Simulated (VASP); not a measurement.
The system is GaAs.

```
Ga As
1.0
     0.00000    2.87509    2.87509
     2.87509    0.00000    2.87509
     2.87509    2.87509    0.00000
Ga As
1 1
Direct
  0.00000 0.00000 0.00000
  0.25000 0.25000 0.25000
```

Base run:

| Item | Value |
| --- | --- |
| Program | VASP 6.6.1 |
| Functional | r2SCAN |
| Potentials or basis | VASP PAW PBE potentials, release 64 (Ga_d, As) |
| Cutoff | 550 eV |
| k mesh | 7 × 7 × 7 |
| Occupations | fermi-dirac, width 0.1 eV |
| Spin | no spin polarisation |

Its results: band gap on the k mesh 0.59 eV; pressure -2.8 GPa.

Q: The run is repeated on the same cell with these changes: functional from r2SCAN to LDA; potentials or basis from VASP PAW PBE potentials, release 64 (Ga_d, As) to VASP PAW LDA potentials, release 64 (Ga_d, As); cutoff from 550 eV to 500 eV. What comes out?

A: Band gap on the k mesh zero (filled and empty bands touch); pressure -4.5 GPa.

Caveats: semilocal functionals underestimate gaps, and a narrow one can read as zero; the PAW data sets were made with another functional, which shifts forces and pressure a little (at least some runs); the cell stands under tension (at least some runs).

Wall time of the runs with 2 atoms in the input: LDA single point, 17 s on one MPI rank of Intel Xeon (Emerald Rapids); r2SCAN single point, 98 s on one MPI rank of Intel Xeon 8481C. Launch command: `mpirun -np 1 vasp_std > vasp.out`. The times give a sense of scale, and aren't a controlled comparison. The hosts were shared with other jobs.
